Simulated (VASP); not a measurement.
# HfOs (Pm-3m) in VASP: a series of runs

HfOs is run at these levels: LDA; tasks: single point.

Program: VASP 6.6.1. These are calculated values, not measurements. Logs are shortened: lines on timing, memory, paths and dates and some standing lists are left out, and cuts for length are marked.

## Step 1: The cell of the first run

Symmetry: Pm-3m, No. 221, cubic system. Conventional cell: a = 3.192 Å, b = 3.192 Å, c = 3.192 Å, α = 90.00°, β = 90.00°, γ = 90.00°. Within 3.6 Å of Hf (site symmetry m-3m) lie 8 Os at 2.76 Å and 6 Hf at 3.19 Å. Os (site symmetry m-3m) has 8 Hf at 2.76 Å and 6 Os at 3.19 Å within 3.6 Å.

## Step 2: Single point, LDA

INCAR reads:

```
ALGO     = Normal         # electronic algorithm
EDIFF    = 1E-6           # SCF threshold, eV
ENCUT    = 600            # plane-wave cutoff, eV
GGA      = CA             # functional
GGA_COMPAT= False        
ISIF     = 2              # what is computed and relaxed
ISMEAR   = 0              # smearing method
LASPH    = True           # aspherical terms in the spheres
LCHARG   = False          # write CHGCAR
LREAL    = False          # projectors in reciprocal space
LWAVE    = False          # write WAVECAR
NBANDS   = 16             # bands
NELM     = 120            # most SCF steps
PREC     = Accurate       # precision mode
SIGMA    = 0.1            # smearing width, eV
```

KPOINTS reads:

```
k-points
0
Gamma
  9 9 9
```

POSCAR reads:

```
HfOs
1.0
    3.1922223895      0.0000000000      0.0000000000
    0.0000000000      3.1922223895      0.0000000000
    0.0000000000      0.0000000000      3.1922223895
Hf Os
1 1
Direct
    0.0000000000      0.0000000000      0.0000000000
    0.5000000000      0.5000000000      0.5000000000
```

Potentials or basis: VASP PAW LDA potentials, release 64 (Hf_pv, Os).

Started as:

```bash
$ cat potpaw_LDA.64/Hf_pv/POTCAR potpaw_LDA.64/Os/POTCAR > POTCAR
$ mpirun -np 1 vasp_std > vasp.out
```

OUTCAR:

```text
EDIFF = 1E-6
   ENCUT = 600
   GGA = CA
   ISIF = 2
   ISMEAR = 0
   LASPH = True
   LREAL = False
   NELM = 120
   PREC = Accurate

 ion  position               nearest neighbor table
   1  0.000  0.000  0.000-   2 2.76   2 2.76   2 2.76   2 2.76   2 2.76   2 2.76   2 2.76   2 2.76

   2  0.500  0.500  0.500-   1 2.76   1 2.76   1 2.76   1 2.76   1 2.76   1 2.76   1 2.76   1 2.76

  LATTYP: Found a simple cubic cell.
 ALAT       =     3.1922223895

  Lattice vectors:

 A1 = (   3.1922223895,   0.0000000000,   0.0000000000)
 A2 = (   0.0000000000,   3.1922223895,   0.0000000000)
 A3 = (   0.0000000000,   0.0000000000,   3.1922223895)

Analysis of symmetry for initial positions (statically):
=====================================================================
 Subroutine PRICEL returns:
 Original cell was already a primitive cell.

 Routine SETGRP: Setting up the symmetry group for a
 simple cubic supercell.

 Subroutine GETGRP returns: Found 48 space group operations
 (whereof 48 operations were pure point group operations)
 out of a pool of 48 trial point group operations.

The static configuration has the point symmetry O_h .

Analysis of symmetry for dynamics (positions and initial velocities):
=====================================================================
 Subroutine PRICEL returns:
 Original cell was already a primitive cell.

 Routine SETGRP: Setting up the symmetry group for a
 simple cubic supercell.

 Subroutine GETGRP returns: Found 48 space group operations
 (whereof 48 operations were pure point group operations)
 out of a pool of 48 trial point group operations.

The dynamic configuration has the point symmetry O_h .

 Subroutine INISYM returns: Found 48 space group operations
 (whereof 48 operations are pure point group operations),
 and found     1 'primitive' translations

----------------------------------------------------------------------------------------

                                     Primitive cell

  volume of cell :      32.5297

  direct lattice vectors                    reciprocal lattice vectors
     3.192222389  0.000000000  0.000000000     0.313261383  0.000000000  0.000000000
     0.000000000  3.192222389  0.000000000     0.000000000  0.313261383  0.000000000
     0.000000000  0.000000000  3.192222389     0.000000000  0.000000000  0.313261383

  length of vectors
     3.192222389  3.192222389  3.192222389     0.313261383  0.313261383  0.313261383

  position of ions in fractional coordinates (direct lattice)
     0.000000000  0.000000000  0.000000000
     0.500000000  0.500000000  0.500000000

  ion indices of the primitive-cell ions
   primitive index   ion index
                 1           1
                 2           2

----------------------------------------------------------------------------------------

 KPOINTS: k-points

Automatic generation of k-mesh.
 Grid dimensions read from file:
 generate k-points for:    9    9    9

 Generating k-lattice:

  Cartesian coordinates                     Fractional coordinates (reciprocal lattice)
     0.034806820  0.000000000  0.000000000     0.111111111  0.000000000  0.000000000
     0.000000000  0.034806820  0.000000000     0.000000000  0.111111111  0.000000000
     0.000000000  0.000000000  0.034806820     0.000000000  0.000000000  0.111111111

  Length of vectors
     0.034806820  0.034806820  0.034806820

  Shift w.r.t. Gamma in fractional coordinates (k-lattice)
     0.000000000  0.000000000  0.000000000

 Subroutine IBZKPT returns following result:
 ===========================================

 Found     35 irreducible k-points:

 Following reciprocal coordinates:
            Coordinates               Weight
  0.000000  0.000000  0.000000      1.000000
  0.111111  0.000000  0.000000      6.000000
  0.222222  0.000000  0.000000      6.000000
  0.333333  0.000000  0.000000      6.000000
  0.444444  0.000000  0.000000      6.000000
  0.111111  0.111111  0.000000     12.000000
[... 16 lines left out ...]
  0.333333  0.333333  0.111111     24.000000
  0.444444  0.333333  0.111111     48.000000
 [... further k-points ...]
   k-points           NKPTS =     35   k-points in BZ     NKDIM =     35   number of bands    NBANDS=     16
   number of dos      NEDOS =    301   number of ions     NIONS =      2
   total plane-waves  NPLWV =  21952
   dimension x,y,z NGX =    28 NGY =   28 NGZ =   28
   dimension x,y,z NGXF=    56 NGYF=   56 NGZF=   56
   ions per type =               1   1
   NGX,Y,Z   is equivalent  to a cutoff of  14.58, 14.58, 14.58 a.u.
   NGXF,Y,Z  is equivalent  to a cutoff of  29.16, 29.16, 29.16 a.u.
 SYSTEM =  unknown system
   PREC   = accura    normal or accurate (medium, high low for compatibility)
   ISTART =      0    job   : 0-new  1-cont  2-samecut
   ICHARG =      2    charge: 1-file 2-atom 10-const
   ISPIN  =      1    spin polarized calculation?
   LNONCOLLINEAR =      F non collinear calculations
   LSORBIT =      F    spin-orbit coupling
   LASPH  =      T    aspherical Exc in radial PAW
   ENCUT  =  600.0 eV  44.10 Ry    6.64 a.u.   6.38  6.38  6.38*2*pi/ulx,y,z
   NELM   =    120;   NELMIN=  2; NELMDL= -5     # of ELM steps
   EDIFF  = 0.1E-05   stopping-criterion for ELM
   LREAL  =      F    real-space projection
   EDIFFG = 0.1E-04   stopping-criterion for IOM
   NSW    =      0    number of steps for IOM
   IBRION =     -1    ionic relax: 0-MD 1-quasi-New 2-CG
   NFREE  =      0    steps in history (QN), initial steepest desc. (CG)
   ISIF   =      2    stress and relaxation
   ISYM   =      2    0-nonsym 1-usesym 2-fastsym
   POTIM  = 0.5000    time-step for ionic-motion
   TEBEG  =    0.0;   TEEND  =   0.0 temperature during run
   PSTRESS=    0.0 pullay stress
   NELECT =      18.0000    total number of electrons
   NUPDOWN=      -1.0000    fix difference up-down
   EMIN   =  10.00;   EMAX   =-10.00  energy-range for DOS
   EFERMI =   0.00;   METHOD = LEGACY
   ISMEAR =     0;   SIGMA  =   0.10  broadening in eV -4-tet -1-fermi 0-gaus
   EFERMI_NEDOS =   21; number of points for ismear=-14 and -15
   IALGO  =     38    algorithm
   IMIX   =      4    mixing-type and parameters
     AMIX     =   0.40;   BMIX     =  1.00
     AMIX_MAG =   1.60;   BMIX_MAG =  1.00
  volume/ion in A,a.u.               =      16.26       109.76
  Fermi-wavevector in a.u.,A,eV,Ry     =   1.344020  2.539830 24.577439  1.806391
  Thomas-Fermi vector in A             =   2.472048
   LORBIT       =      0    0 simple, 1 ext, 2 COOP (PROOUT), +10 PAW based schemes
   GGA     = CA    functional components
   LHFCALC =     F    Hartree Fock is set to
   AEXX    =    0.0000 exact exchange contribution
   IVDW    =     0    specifies the selected vdW correction
   LEPSILON=     F    determine dielectric tensor
   LRPA    =     F    only Hartree local field effects (RPA)
 non-spin polarized calculation
 Gauss-broadening in eV      SIGMA  =   0.10
  energy-cutoff  :      600.00
  volume of cell :       32.53
 maximum number of plane-waves:      1095
 NGX is ok and might be reduce to    28

 number of electron      18.0000000 magnetization

 Free energy of the ion-electron system (eV)
  ---------------------------------------------------
  ext. energy  EPLUGINS =         0.00000000
  ---------------------------------------------------
  free energy    TOTEN  =       -24.77111480 eV

  energy without entropy =      -24.76750541  energy(sigma->0) =      -24.76931011

 E-fermi :   7.3356     XC(G=0): -13.1580

 val. band max:        7.2685515837   @ k =   0.4444   0.4444   0.0000
 cond. band min:       7.3466329140   @ k =   0.4444   0.4444   0.1111
 fundamental gap:      0.0780813304
 Fermi energy:         7.3355960088

 k-point     1 :       0.0000    0.0000    0.0000
  band No.  band energies     occupation
      1     -22.6256      2.00000
      2     -22.6256      2.00000
      3     -22.6256      2.00000
      4      -1.7008      2.00000
      5       1.8252      2.00000
      6       1.8252      2.00000
[... 8 lines left out ...]
     15      15.9817      0.00000
     16      15.9817      0.00000

 k-point     2 :       0.1111    0.0000    0.0000
  band No.  band energies     occupation
      1     -22.6847      2.00000
      2     -22.6237      2.00000
      3     -22.6237      2.00000
      4      -1.4008      2.00000
      5       1.9619      2.00000
      6       2.0538      2.00000
[... 8 lines left out ...]
     15      15.0331      0.00000
     16      17.5806      0.00000

 k-point     3 :       0.2222    0.0000    0.0000
  band No.  band energies     occupation
      1     -22.8314      2.00000
      2     -22.6187      2.00000
      3     -22.6187      2.00000
      4      -0.5518      2.00000
      5       2.3587      2.00000
      6       2.6315      2.00000
[... 8 lines left out ...]
     15      13.4881      0.00000
     16      19.7004      0.00000

 k-point     4 :       0.3333    0.0000    0.0000
  band No.  band energies     occupation
      1     -22.9933      2.00000
      2     -22.6130      2.00000
      3     -22.6130      2.00000
      4       0.6944      2.00000
      5       2.9579      2.00000
      6       3.1962      2.00000
[... 8 lines left out ...]
     15      13.1484      0.00000
     16      19.7007      0.00000
[... 324 lines left out ...]
 k-point    22 :       0.4444    0.2222    0.1111
  band No.  band energies     occupation
      1     -23.0468      2.00000
      2     -22.7742      2.00000
      3     -22.6388      2.00000
      4       2.1174      2.00000
      5       2.7730      2.00000
      6       4.1483      2.00000
[... 8 lines left out ...]
     15      14.5990      0.00000
     16      19.5699      0.00000

 k-point    23 :       0.3333    0.3333    0.1111
  band No.  band energies     occupation
      1     -22.9394      2.00000
      2     -22.9128      2.00000
      3     -22.6330      2.00000
      4       1.6947      2.00000
      5       2.6696      2.00000
      6       4.2784      2.00000
[... 8 lines left out ...]
     15      15.9693      0.00000
     16      18.0048      0.00000

 k-point    24 :       0.4444    0.3333    0.1111
  band No.  band energies     occupation
      1     -23.0162      2.00000
      2     -22.9091      2.00000
      3     -22.6239      2.00000
      4       1.8763      2.00000
      5       2.2912      2.00000
      6       4.1773      2.00000
[... 8 lines left out ...]
     15      15.0827      0.00000
     16      18.5824      0.00000

 [... further k-points ...]

------------------------ aborting loop because EDIFF is reached ----------------------------------------

  FORCE on cell =-STRESS in cart. coord.  units (eV):
  Direction    XX          YY          ZZ          XY          YZ          ZX
  --------------------------------------------------------------------------------------
  -------------------------------------------------------------------------------------
  Total        0.3743481      0.3743481      0.3743481      0.0000000     -0.0000000     -0.0000000
  in kB       18.4377000     18.4377000     18.4377000      0.0000000     -0.0000000     -0.0000000
  external PRESSURE =      18.4377000 kB  Pullay stress =       0.0000000 kB

 VOLUME and BASIS-vectors are now :
 -----------------------------------------------------------------------------
  energy-cutoff  :      600.00
  volume of cell :       32.53
      direct lattice vectors                 reciprocal lattice vectors
     3.192222389  0.000000000  0.000000000     0.313261383  0.000000000  0.000000000
     0.000000000  3.192222389  0.000000000     0.000000000  0.313261383  0.000000000
     0.000000000  0.000000000  3.192222389     0.000000000  0.000000000  0.313261383

 POSITION                                       TOTAL-FORCE (eV/Angst)
 -----------------------------------------------------------------------------------
      0.00000      0.00000      0.00000         0.000000      0.000000      0.000000
      1.59611      1.59611      1.59611         0.000000      0.000000      0.000000
 -----------------------------------------------------------------------------------
    total drift:                               -0.000000      0.000000      0.000000

  FREE ENERGIE OF THE ION-ELECTRON SYSTEM (eV)
  ---------------------------------------------------
  free  energy   TOTEN  =       -24.7711147970 eV

  energy  without entropy=      -24.7675054147  energy(sigma->0) =      -24.76931011
```

Wall time 18 s (1 thread of Intel Xeon 8481C, shared host); peak memory 0.16 GiB.

What came out:

| Item | Value |
| --- | --- |
| Free energy | -24.7711 eV |
| Pressure | 1.8 GPa |
| Band gap on the k mesh | zero (bands 9 and 10 overlap by 0.82 eV) |

Caveat: spin-orbit coupling is left out, which moves the levels of the heavy elements.

## Step 3: Single point, LDA

This run uses another cell than the first one, of 15.90 Å³/atom.

INCAR reads:

```
SYSTEM = HfOs
PREC     = Accurate       ! precision mode
ENCUT    = 600            ! plane-wave cutoff, eV
EDIFF    = 1E-6           ! SCF threshold, eV
ISMEAR   = 0              ! smearing method
SIGMA    = 0.1            ! smearing width, eV
LREAL    = .False.        ! projectors in reciprocal space
LASPH    = .True.         ! aspherical terms in the spheres
NELM     = 120            ! most SCF steps
ALGO     = Normal         ! electronic algorithm
ISIF     = 2              ! what is computed and relaxed
LWAVE    = .False.        ! write WAVECAR
LCHARG   = .False.        ! write CHGCAR
GGA      = CA             ! functional
NBANDS   = 16             ! bands
GGA_COMPAT= .False.
```

KPOINTS reads:

```
Automatic mesh
0
Gamma
  9 9 9
  0 0 0
```

POSCAR reads:

```
HfOs
1.0
    3.1684683903      0.0000000000      0.0000000000
    0.0000000000      3.1684683903      0.0000000000
    0.0000000000      0.0000000000      3.1684683903
Hf Os
1 1
Direct
    0.0000000000      0.0000000000      0.0000000000
    0.5000000000      0.5000000000      0.5000000000
```

Potentials or basis: VASP PAW LDA potentials, release 64 (Hf_pv, Os).

Started as:

```bash
$ cat potpaw_LDA.64/Hf_pv/POTCAR potpaw_LDA.64/Os/POTCAR > POTCAR
$ mpirun -np 1 vasp_std > vasp.out
```

Run time: 44 s. Hardware: 1 thread of Intel Xeon 8481C, shared host; peak memory 0.16 GiB.

The run converged. Its results:

```
Free energy            : -24.7491 eV
Pressure               : 8.0 GPa
Band gap on the k mesh : zero (bands 9 and 10 overlap by 0.87 eV)
```

Levels at points of the mesh, in eV from the Fermi level:
| k point | band 5 | band 6 | band 7 | band 8 | band 9 | band 10 | band 11 | band 12 | band 13 | band 14 |
| --- | --- | --- | --- | --- | --- | --- | --- | --- | --- | --- |
| (0.00, 0.00, 0.00) | -5.70 | -5.70 | -1.59 | -1.59 | -1.59 | 2.72 | 2.72 | 6.60 | 6.60 | 6.60 |

Caveat: the cell stands under pressure; spin-orbit coupling is left out, which moves the levels of the heavy elements.

The gap in the log of VASP goes by the Fermi energy; the results here count the filled bands.